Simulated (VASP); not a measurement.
# Ni (P6_3/mmc) in VASP: a series of runs

The runs below take Ni through single point, relaxation of cell and atoms, with BLYP.

All numbers are computed with VASP 6.6.1; they aren't measurements. Logs are shortened: lines on timing, memory, paths and dates and some standing lists are left out, and cuts for length are marked.

## (1) The cell of the first run

It takes space group P6_3/mmc (No. 194, hexagonal). Conventional cell: a = 2.592 Å, b = 2.592 Å, c = 4.264 Å, α = 90.00°, β = 90.00°, γ = 120.00°. Ni (site symmetry -6m2) has 12 Ni at 2.59 to 2.60 Å within 3.4 Å.

This isn't the form of Ni at room conditions, which is fcc.

## (2) Single point, BLYP, collinear spin, ferromagnetic start (12.40 Å³/atom)

Contents of INCAR:

```
PREC = Accurate ; ENCUT = 520
EDIFF = 1E-6 ; ISMEAR = -1
SIGMA = 0.05 ; LREAL = False
LASPH = True ; NELM = 150
ALGO = Normal ; ISIF = 2
LWAVE = False ; LCHARG = True
ISPIN = 2 ; MAGMOM = 0.657 0.657
LORBIT = 11 ; LMAXMIX = 4
GGA = B5 ; ALDAX = 1.0
AGGAX = 1.0 ; AGGAC = 1.0
ALDAC = 0.0 ; LELF = True
LVHAR = True ; NBANDS = 21
```

Contents of KPOINTS:

```
Automatic mesh
0
Gamma
  16 16 9
```

Contents of POSCAR:

```
Ni
1.0
    2.5917708135      0.0000000000      0.0000000000
   -1.2958854068      2.2445393653      0.0000000000
    0.0000000000      0.0000000000      4.2643692175
Ni
2
Direct
    0.3333333333      0.6666666667      0.2500000000
    0.6666666667      0.3333333333      0.7500000000
```

Potentials or basis: VASP PAW PBE potentials, release 64 (Ni).

On the command line:

```bash
$ cat potpaw_PBE.64/Ni/POTCAR > POTCAR
$ mpirun -np 1 vasp_std > vasp.out
```

OUTCAR:

```text
PREC = Accurate
   ENCUT = 520
   EDIFF = 1E-6
   ISMEAR = -1
   LREAL = False
   LASPH = True
   NELM = 150
   ISIF = 2
   ISPIN = 2
   LORBIT = 11
   GGA = B5

 ion  position               nearest neighbor table
   1  0.333  0.667  0.250-   2 2.60   2 2.60   2 2.60   2 2.60   2 2.60   2 2.60
   2  0.667  0.333  0.750-   1 2.60   1 2.60   1 2.60   1 2.60   1 2.60   1 2.60

  LATTYP: Found a hexagonal cell.
 ALAT       =     2.5917708135
 C/A-ratio  =     1.6453496564

  Lattice vectors:

 A1 = (   2.5917708135,   0.0000000000,   0.0000000000)
 A2 = (  -1.2958854068,   2.2445393653,   0.0000000000)
 A3 = (   0.0000000000,   0.0000000000,   4.2643692175)

Analysis of symmetry for initial positions (statically):
=====================================================================
 Subroutine PRICEL returns:
 Original cell was already a primitive cell.

 Routine SETGRP: Setting up the symmetry group for a
 hexagonal supercell.

 Subroutine GETGRP returns: Found 24 space group operations
 (whereof 12 operations were pure point group operations)
 out of a pool of 24 trial point group operations.

The static configuration has the point symmetry D_3d.
 The point group associated with its full space group is D_6h.

Analysis of symmetry for dynamics (positions and initial velocities):
=====================================================================
 Subroutine PRICEL returns:
 Original cell was already a primitive cell.

 Routine SETGRP: Setting up the symmetry group for a
 hexagonal supercell.

 Subroutine GETGRP returns: Found 24 space group operations
 (whereof 12 operations were pure point group operations)
 out of a pool of 24 trial point group operations.

The dynamic configuration has the point symmetry D_3d.
 The point group associated with its full space group is D_6h.

Analysis of structural, dynamic, and magnetic symmetry:
=====================================================================
 Subroutine PRICEL returns:
 Original cell was already a primitive cell.

 Routine SETGRP: Setting up the symmetry group for a
 hexagonal supercell.

 Subroutine GETGRP returns: Found 24 space group operations
 (whereof 12 operations were pure point group operations)
 out of a pool of 24 trial point group operations.

The overall configuration has the point symmetry D_3d.
 The point group associated with its full space group is D_6h.

[... 115 lines left out ...]
   IALGO  =     38    algorithm
   IMIX   =      4    mixing-type and parameters
     AMIX     =   0.40;   BMIX     =  1.00
     AMIX_MAG =   1.60;   BMIX_MAG =  1.00
  volume/ion in A,a.u.               =      12.40        83.70
  Fermi-wavevector in a.u.,A,eV,Ry     =   1.523674  2.879326 31.587032  2.321581
  Thomas-Fermi vector in A             =   2.632085
   LORBIT       =     11    0 simple, 1 ext, 2 COOP (PROOUT), +10 PAW based schemes
   GGA     = B5    functional components
   LHFCALC =     F    Hartree Fock is set to
   AEXX    =    0.0000 exact exchange contribution
   IVDW    =     0    specifies the selected vdW correction
   LEPSILON=     F    determine dielectric tensor
   LRPA    =     F    only Hartree local field effects (RPA)
 spin polarized calculation
  energy-cutoff  :      520.00
  volume of cell :       24.81
 maximum number of plane-waves:       682
 NGX is ok and might be reduce to    20
   NGX =  9   NGY =  9   NGZ = 15

 number of electron      19.9999991 magnetization       1.2602646

 Free energy of the ion-electron system (eV)
  ---------------------------------------------------
  ext. energy  EPLUGINS =         0.00000000
  ---------------------------------------------------
  free energy    TOTEN  =        -9.11502850 eV

  energy without entropy =       -9.07178346  energy(sigma->0) =       -9.09340598

 E-fermi :   8.0987     XC(G=0): -11.9189

 val. band max:        8.0980778460   @ k =   0.1875   0.0625   0.2222
 cond. band min:       8.1000450293   @ k =   0.0625   0.0625   0.1111
 fundamental gap:      0.0019671833
 Fermi energy:         8.0986907701

 spin component 1

 k-point     1 :       0.0000    0.0000    0.0000
  band No.  band energies     occupation
      1       0.0830      1.00000
      2       3.9502      1.00000
      3       5.9647      1.00000
      4       6.0622      1.00000
      5       6.0622      1.00000
      6       6.2718      1.00000
[... 565 lines left out ...]
     20      34.4889      0.00000
     21      37.4582      0.00000

 [... further k-points ...]

 spin component 2

 k-point     1 :       0.0000    0.0000    0.0000
  band No.  band energies     occupation
      1       0.0732      1.00000
      2       4.3618      1.00000
      3       6.6671      1.00000
      4       6.7221      1.00000
      5       6.7221      1.00000
      6       6.9474      1.00000
[... 565 lines left out ...]
     20      34.5614      0.00000
     21      37.4293      0.00000

 [... further k-points ...]

------------------------ aborting loop because EDIFF is reached ----------------------------------------

  FORCE on cell =-STRESS in cart. coord.  units (eV):
  Direction    XX          YY          ZZ          XY          YZ          ZX
  --------------------------------------------------------------------------------------
  -------------------------------------------------------------------------------------
  Total       -1.6353032     -1.6353032     -1.5857794      0.0000000      0.0000000      0.0000000
  in kB     -105.6161290   -105.6161290   -102.4176319      0.0000000      0.0000000      0.0000000
  external PRESSURE =    -104.5499633 kB  Pullay stress =       0.0000000 kB

 VOLUME and BASIS-vectors are now :
 -----------------------------------------------------------------------------
  energy-cutoff  :      520.00
  volume of cell :       24.81
      direct lattice vectors                 reciprocal lattice vectors
     2.591770814  0.000000000  0.000000000     0.385836585  0.222762856  0.000000000
    -1.295885407  2.244539365  0.000000000     0.000000000  0.445525713  0.000000000
     0.000000000  0.000000000  4.264369217     0.000000000  0.000000000  0.234501271

 POSITION                                       TOTAL-FORCE (eV/Angst)
 -----------------------------------------------------------------------------------
     -0.00000      1.49636      1.06609         0.000000      0.000000      0.000000
      1.29589      0.74818      3.19828         0.000000     -0.000000      0.000000
 -----------------------------------------------------------------------------------
    total drift:                               -0.000000      0.000000     -0.000000

  FREE ENERGIE OF THE ION-ELECTRON SYSTEM (eV)
  ---------------------------------------------------
  free  energy   TOTEN  =        -9.1150284953 eV

  energy  without entropy=       -9.0717834630  energy(sigma->0) =       -9.09340598

 total charge

# of ion       s       p       d       tot
------------------------------------------
    1        0.451   0.380   8.327   9.158
    2        0.451   0.380   8.327   9.158
--------------------------------------------------
tot          0.901   0.760  16.654  18.316

 magnetization (x)

# of ion       s       p       d       tot
------------------------------------------
    1       -0.005  -0.020   0.673   0.648
    2       -0.005  -0.020   0.673   0.648
--------------------------------------------------
tot         -0.010  -0.041   1.347   1.296
```

OSZICAR:

```text
N       E                     dE             d eps       ncg     rms          rms(c)
DAV:   1     0.990552769157E+02    0.99055E+02   -0.88998E+03 13264   0.130E+03
DAV:   2    -0.521258416257E+01   -0.10427E+03   -0.96476E+02 12830   0.230E+02
DAV:   3    -0.107762771510E+02   -0.55637E+01   -0.53247E+01 14429   0.615E+01
DAV:   4    -0.108466495220E+02   -0.70372E-01   -0.70316E-01 14560   0.652E+00
DAV:   5    -0.108485568247E+02   -0.19073E-02   -0.19072E-02 14772   0.107E+00    0.120E+01
DAV:   6    -0.100184816933E+02    0.83008E+00   -0.78277E+00 14650   0.567E+01    0.949E+00
DAV:   7    -0.913536203499E+01    0.88312E+00   -0.20100E+00 14431   0.251E+01    0.187E+00
DAV:   8    -0.912091409735E+01    0.14448E-01   -0.13240E-02 15551   0.905E-01    0.105E+00
DAV:   9    -0.911648138346E+01    0.44327E-02   -0.61739E-04 19882   0.318E-01    0.348E-01
DAV:  10    -0.911506470189E+01    0.14167E-02   -0.24135E-04 19616   0.288E-01    0.716E-02
DAV:  11    -0.911505412985E+01    0.10572E-04   -0.53258E-05 15850   0.911E-02    0.476E-02
DAV:  12    -0.911502756866E+01    0.26561E-04   -0.65176E-06 18818   0.440E-02    0.216E-02
DAV:  13    -0.911502924892E+01   -0.16803E-05   -0.27044E-06 13558   0.180E-02    0.104E-02
DAV:  14    -0.911502849532E+01    0.75360E-06   -0.88277E-08  7435   0.482E-03
   1 F= -.91150285E+01 E0= -.90934060E+01  d E =-.432450E-01  mag=     1.2606
```

Wall time 82 s (1 thread of Intel Xeon Platinum 8488C (Sapphire Rapids), shared host); peak memory 0.22 GiB.

What came out:

| Item | Value |
| --- | --- |
| Free energy | -9.1150 eV |
| Pressure | -10.5 GPa |
| Net moment | 1.26 μB per cell |
| Site moments | Ni +0.65 μB |
| Valence electrons inside the program's atomic spheres | Ni 9.16 |

Caveat: the cell stands under tension; the PAW data sets were made with another functional, which shifts forces and pressure a little.

## (3) Single point, BLYP, collinear spin, ferromagnetic start (12.86 Å³/atom)

This run uses another cell than the first one, of 12.86 Å³/atom.

Contents of INCAR:

```
PREC     = Accurate       # precision mode
ENCUT    = 520            # plane-wave cutoff, eV
EDIFF    = 1E-6           # SCF threshold, eV
ISMEAR   = -1             # smearing method
SIGMA    = 0.05           # smearing width, eV
LREAL    = False          # projectors in reciprocal space
LASPH    = True           # aspherical terms in the spheres
NELM     = 150            # most SCF steps
ALGO     = Normal         # electronic algorithm
ISIF     = 2              # what is computed and relaxed
LWAVE    = False          # write WAVECAR
LCHARG   = False          # write CHGCAR
ISPIN    = 2              # spin polarisation
MAGMOM   = 0.657 0.657    # initial moments
LORBIT   = 11             # projections on sites
LMAXMIX  = 4              # l up to which the mixer works
GGA      = B5             # functional
ALDAX    = 1.0          
AGGAX    = 1.0          
AGGAC    = 1.0          
ALDAC    = 0.0          
NBANDS   = 21             # bands
```

KPOINTS is that of step 2.

Contents of POSCAR:

```
Ni
1.0
    2.6233808900      0.0000000000      0.0000000000
   -1.3116904450      2.2719144945      0.0000000000
    0.0000000000      0.0000000000      4.3163788460
Ni
2
Direct
    0.3333333333      0.6666666667      0.2500000000
    0.6666666667      0.3333333333      0.7500000000
```

Potentials or basis: VASP PAW PBE potentials, release 64 (Ni).

On the command line:

```bash
$ cat potpaw_PBE.64/Ni/POTCAR > POTCAR
$ mpirun -np 1 vasp_std > vasp.out
```

Wall time 80 s (1 thread of Intel Xeon Platinum 8488C (Sapphire Rapids), shared host); peak memory 0.23 GiB.

It converged, with:

| Item | Value |
| --- | --- |
| Free energy | -9.0448 eV |
| Pressure | -14.0 GPa |
| Net moment | 1.31 μB per cell |
| Site moments | Ni +0.67 μB |
| Valence electrons inside the program's atomic spheres | Ni 9.11 |

Stress tensor (GPa, compression positive):
```
-14.07   0.00   0.00
  0.00 -14.07   0.00
  0.00   0.00 -13.90
```

Levels at points of the mesh, in eV from the Fermi level:
Spin up:
```tsv
k point	band 7	band 8	band 9	band 10	band 11	band 12	band 13	band 14	band 15	band 16
(0.00, 0.00, 0.00)	-1.78	-1.44	-1.44	-0.71	-0.71	0.15	4.48	21.64	21.66	21.66
(0.50, 0.00, 0.00)	-1.75	-0.64	-0.59	-0.55	1.08	2.54	8.42	8.61	11.33	11.41
```
Spin down:
```tsv
k point	band 6	band 7	band 8	band 9	band 10	band 11	band 12	band 13
(0.00, 0.00, 0.00)	-1.08	-1.08	-0.78	-0.78	-0.01	-0.01	0.12	4.89
(0.50, 0.00, 0.00)	-1.34	-1.05	0.12	0.12	0.22	1.51	2.92	8.53
```

Caveat: the cell stands under tension; the PAW data sets were made with another functional, which shifts forces and pressure a little.

## (4) Relaxation of cell and atoms, BLYP, collinear spin, ferromagnetic start

This run uses another cell than the first one, of 10.94 Å³/atom.

Contents of INCAR:

```
PREC = Accurate
ENCUT = 600
EDIFF = 1E-6
ISMEAR = -1
SIGMA = 0.05
LREAL = F
LASPH = T
NELM = 150
ALGO = Normal
ISIF = 3
LWAVE = F
LCHARG = F
ISPIN = 2
MAGMOM = 0.8 0.8
LORBIT = 11
LMAXMIX = 4
GGA = B5
ALDAX = 1.0
AGGAX = 1.0
AGGAC = 1.0
ALDAC = 0.0
IBRION = 2
NSW = 80
EDIFFG = -0.01
```

Contents of KPOINTS:

```
regular mesh
0
Gamma
  14 14 8
```

Contents of POSCAR:

```
Ni
1.0
    2.4917559660      0.0000000000      0.0000000000
   -1.2458779830      2.1579239666      0.0000000000
    0.0000000000      0.0000000000      4.0690374925
Ni
2
Direct
    0.3333333333      0.6666666667      0.2500000000
    0.6666666667      0.3333333333      0.7500000000
```

On the command line:

```bash
$ cat potpaw_PBE.64/Ni/POTCAR > POTCAR
$ mpirun -np 1 vasp_std > vasp.out
```

Wall time 3.5 min (1 thread of Intel Xeon Platinum 8488C (Sapphire Rapids), shared host); peak memory 0.21 GiB.

Results (log left out):

```yaml
Free_energy: -9.1764 eV
Relaxed_volume: 11.47 Å³/atom
Relaxed_cell: a = 2.524 Å, b = 2.524 Å, c = 4.158 Å, α = 90.00°, β = 90.00°, γ = 120.00°
Space_group_after_relaxing_to_0.1_Å: P6_3/mmc (No. 194)
Energy_gained_by_relaxing: 14.7 meV/atom
Ionic_steps: 6
Pressure_after_relaxing: 0.1 GPa
Net_moment: 1.18 μB per cell
Site_moments: Ni +0.60 μB
Valence_electrons_inside_the_program's_atomic_spheres: Ni 9.27
```

The path:
```tsv
step	energy change (eV)	largest force (eV/Å)	pressure (GPa)	volume (Å³)
1	0.0000	0.0000	8.87	21.88
2	-0.0129	0.0000	-5.65	23.85
3	-0.0291	0.0000	-0.12	22.97
4	-0.0291	0.0000	0.09	22.95
5	-0.0292	0.0000	0.09	22.95
6	-0.0293	0.0000	0.11	22.94
```

Final structure:
```cif
data_structure
_symmetry_space_group_name_H-M 'P 1'
_symmetry_Int_Tables_number 1
_cell_length_a 2.5241
_cell_length_b 2.5241
_cell_length_c 4.1583
_cell_angle_alpha 90.000
_cell_angle_beta 90.000
_cell_angle_gamma 120.000
_cell_volume 22.94
loop_
_atom_site_label
_atom_site_type_symbol
_atom_site_fract_x
_atom_site_fract_y
_atom_site_fract_z
_atom_site_occupancy
Ni1 Ni 0.33333 0.66667 0.25000 1
Ni2 Ni 0.66667 0.33333 0.75000 1
```

Levels at points of the mesh, in eV from the Fermi level:
Spin up:
```tsv
k point	band 9	band 10	band 11	band 12	band 13	band 14
(0.00, 0.00, 0.00)	-1.53	-0.67	-0.67	-0.06	5.22	22.65
(0.50, 0.00, 0.00)	-0.51	-0.47	1.24	2.95	9.10	9.45
(0.00, 0.00, 0.50)	-0.94	-0.94	-0.94	-0.94	13.80	13.80
(0.50, 0.00, 0.50)	-0.51	-0.51	1.62	1.62	6.47	6.47
```
Spin down:
```
           k point  band 7  band 8  band 9  band 10  band 11  band 12
(0.00, 0.00, 0.00)   -1.30   -0.93   -0.93    -0.09    -0.02    -0.02
(0.50, 0.00, 0.00)   -1.27    0.13    0.14     0.25     1.65     3.31
(0.00, 0.00, 0.50)   -1.60   -1.60   -0.30    -0.30    -0.30    -0.30
(0.50, 0.00, 0.50)   -0.29   -0.29    0.20     0.20     1.74     1.74
```

Caveat: the PAW data sets were made with another functional, which shifts forces and pressure a little.

## (5) Single point, BLYP

This run uses another cell than the first one, of 11.45 Å³/atom.

Contents of INCAR:

```
PREC = Accurate
ENCUT = 520
EDIFF = 1E-6
ISMEAR = -1
SIGMA = 0.1
LREAL = False
LASPH = True
NELM = 60
ALGO = Normal
ISIF = 2
LWAVE = False
LCHARG = False
GGA = B5
ALDAX = 1.0
AGGAX = 1.0
AGGAC = 1.0
ALDAC = 0.0
NBANDS = 17
```

Contents of KPOINTS:

```
regular mesh
0
Gamma
  23 23 13
```

Contents of POSCAR:

```
Ni
1.0
    2.5227213103      0.0000000000      0.0000000000
   -1.2613606552      2.1847407414      0.0000000000
    0.0000000000      0.0000000000      4.1564764506
Ni
2
Direct
    0.3333333333      0.6666666667      0.2500000000
    0.6666666667      0.3333333333      0.7500000000
```

On the command line:

```bash
$ cat potpaw_PBE.64/Ni/POTCAR > POTCAR
$ mpirun -np 1 vasp_std > vasp.out
```

It took 2 min on 1 thread of Intel Xeon Platinum 8259CL at 2.50GHz (Skylake/Cascade Lake), shared host; peak memory 0.24 GiB.

It converged, with:

- Free energy: -9.1715 eV
- Pressure: 0.2 GPa
- Band gap on the k mesh: zero (bands 10 and 11 overlap by 0.48 eV)

Stress tensor (GPa, compression positive):
```
0.25 0.00 0.00
0.00 0.25 0.00
0.00 0.00 0.10
```

Levels at points of the mesh, in eV from the Fermi level:
| k point | band 8 | band 9 | band 10 | band 11 | band 12 | band 13 |
| --- | --- | --- | --- | --- | --- | --- |
| (0.00, 0.00, 0.00) | -1.05 | -1.05 | -0.17 | -0.17 | 0.08 | 5.59 |

Caveat: the PAW data sets were made with another functional, which shifts forces and pressure a little; the run has no spin polarisation.

## (6) Overview

```tsv
task	spin	cell	k mesh	cutoff (eV)	smearing	gap on the mesh (eV)	pressure (GPa)	moment (μB)
single point	collinear, ferromagnetic start	a = 2.592, b = 2.592, c = 4.264 Å, angles 90.0, 90.0, 120.0°, 2 atoms	16 × 16 × 9	520	fermi-dirac 0.05 eV	none	-10.5	1.26
single point	collinear, ferromagnetic start	a = 2.623, b = 2.623, c = 4.316 Å, angles 90.0, 90.0, 120.0°, 2 atoms	16 × 16 × 9	520	fermi-dirac 0.05 eV	none	-14.0	1.31
relaxation of cell and atoms	collinear, ferromagnetic start	relaxed from a = 2.492, b = 2.492, c = 4.069 Å, angles 90.0, 90.0, 120.0°, 2 atoms	14 × 14 × 8	600	fermi-dirac 0.05 eV	none	0.1	1.18
single point	off	a = 2.523, b = 2.523, c = 4.156 Å, angles 90.0, 90.0, 120.0°, 2 atoms	23 × 23 × 13	520	fermi-dirac 0.1 eV	none	0.2	-
```

Alike in all rows: level BLYP; potentials or basis VASP PAW PBE potentials, release 64 (Ni).

Caveats: the PAW data sets were made with another functional, which shifts forces and pressure a little; the cell stands under tension (at least some runs).

Absolute energies hang on the potentials; compare differences alone.
